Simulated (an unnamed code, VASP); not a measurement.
**CuO, level by level in two programs**

```
Cu O
1.0
     2.32613   -1.69981    0.00000
     2.32613    1.69981    0.00000
    -0.84432    0.00000    5.02392
Cu O
2 2
Direct
  0.50000 0.00000 0.50000
  0.00000 0.50000 0.00000
  0.41840 0.58160 0.75000
  0.58160 0.41840 0.25000
```

Single points on this cell with VASP 6.6.1 and the unnamed code. Each row is one pair of runs. Alike in all rows: spin: off; k mesh: 10 × 10 × 5; smearing: fermi-dirac, width 0.05 eV; the unnamed code's potentials, cutoff: unnamed-code PAW, 420 eV.

| level | VASP's potentials, cutoff | gap on the k mesh at the Fermi level (eV), VASP | gap on the k mesh at the Fermi level (eV), the unnamed code | pressure (GPa), VASP | pressure (GPa), the unnamed code | rms of the force components (eV/Å), VASP | rms of the force components (eV/Å), the unnamed code |
| --- | --- | --- | --- | --- | --- | --- | --- |
| RPBE+D3(BJ) | VASP PAW PBE potentials, release 64 (Cu_sv_GW, O), 820 eV | none | none | -9.5 | -8.6 | 0.027 | 0.029 |
| RPBE+D4 | VASP PAW PBE potentials, release 64 (Cu_sv_GW, O), 820 eV | none | none | 4.6 | 5.6 | 0.047 | 0.049 |
| LDA | VASP PAW LDA potentials, release 64 (Cu_sv_GW, O), 820 eV | none | ? | -6.4 | ? | 0.156 | ? |
| revPBE | VASP PAW PBE potentials, release 64 (Cu_sv_GW, O), 820 eV | none | none | 12.9 | 13.9 | 0.057 | 0.059 |
| PBE+D3(BJ) | VASP PAW PBE potentials, release 64 (Cu_sv_GW, O), 820 eV | none | none | 4.1 | 5.0 | 0.078 | 0.081 |
| SVWN5 | VASP PAW PBE potentials, release 64 (Cu_sv_GW, O), 820 eV | none | none | -6.8 | -6.3 | 0.163 | 0.169 |
| BLYP | VASP PAW PBE potentials, release 64 (Cu_sv_GW, O), 820 eV | none | none | 16.3 | 16.7 | 0.052 | 0.066 |

Q: Fill in what the unnamed code gave in row 3.

A: gap on the k mesh at the Fermi level (eV): none; pressure (GPa): -6.2; rms of the force components (eV/Å): 0.168.

A gap of «none» marks a metal or a gap that the smearing closes.

Wall times: RPBE+D3(BJ) single point in the unnamed code, 1.5 s on 2 threads; RPBE+D4 single point in the unnamed code, 4.8 s on 2 threads. Between them, the runs used 1 to 2 threads of various AMD EPYC, Arm Neoverse and Intel Xeon processors. The times give a sense of scale, and aren't a controlled comparison. The hosts were shared, so the times are rough. The unnamed code was a development build.
